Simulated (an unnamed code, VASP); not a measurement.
Hg in VASP and in the unnamed code

File INCAR:

```
PREC = Accurate
ENCUT = 520
EDIFF = 1E-6
ISMEAR = -1
SIGMA = 0.1
LREAL = F
LASPH = T
NELM = 100
ALGO = Normal
ISIF = 2
LWAVE = F
LCHARG = F
NBANDS = 12
```

KPOINTS

```
Automatic mesh
0
Gamma
  14 14 14
```

File POSCAR:

```
Hg
1.0
    0.0000000000      2.3105505580      2.3105505580
    2.3105505580      0.0000000000      2.3105505580
    2.3105505580      2.3105505580      0.0000000000
Hg
1
Direct
    0.0000000000      0.0000000000      0.0000000000
```

Input for the unnamed code:

```yaml
crystal:
  lattice:
    - [0.0, 2.310550558, 2.310550558]
    - [2.310550558, 0.0, 2.310550558]
    - [2.310550558, 2.310550558, 0.0]
  atoms:
    - { symbol: Hg, position: [0.0, 0.0, 0.0] }
hamiltonian:
  xc: lda
  pseudopotentials:
    kind: paw
    paw:
      Hg: "pseudopotentials/Hg.paw"
basis:
  ecutwfc: 420
  fft_grid_basis: typed
kpoints:
  mp_grid: { grid: [14, 14, 14], shift: [0, 0, 0] }
magnetization:
  spin_polarized: false
scf:
  occupations: { method: fermi_dirac, width: 0.1 }
  lower_state_search: "off"
output:
  stress: true
```

Alike in both runs: task single point; functional LDA; k mesh 14 × 14 × 14; occupations fermi-dirac, width 0.1 eV; no spin polarisation.

|  | VASP | unnamed code |
| --- | --- | --- |
| version | VASP 6.6.1 | unnamed code |
| potentials or method | VASP PAW LDA potentials, release 64 (Hg), cutoff 520 eV | plane waves (420 eV) with PAW, scalar-relativistic |
| valence electrons in the cell | 12 | 20 |

```csv
,VASP,unnamed code,unnamed code less VASP
pressure (GPa),-3.5,-3.7,-0.25
```

LDA's correlation is that of Perdew and Zunger in VASP and of Perdew and Wang (1992) in the unnamed code. VASP's potentials hold 12 valence electrons a cell and the unnamed code's 20, so a difference there can come from the potentials and not from the codes.

Spin-orbit coupling is off throughout.

Time and hardware:

- unnamed code: 1 s of wall time on 2 threads of an Arm Neoverse V1, started by `dft run input.yaml --threads 2 --pin off --max-ram 5120MiB --backend cpu --events-out ev --progress --plain --runs-dir out`.

Each run was timed once on a shared host, so it is rough. A time includes anything else that the run computed. The unnamed code was a development build.
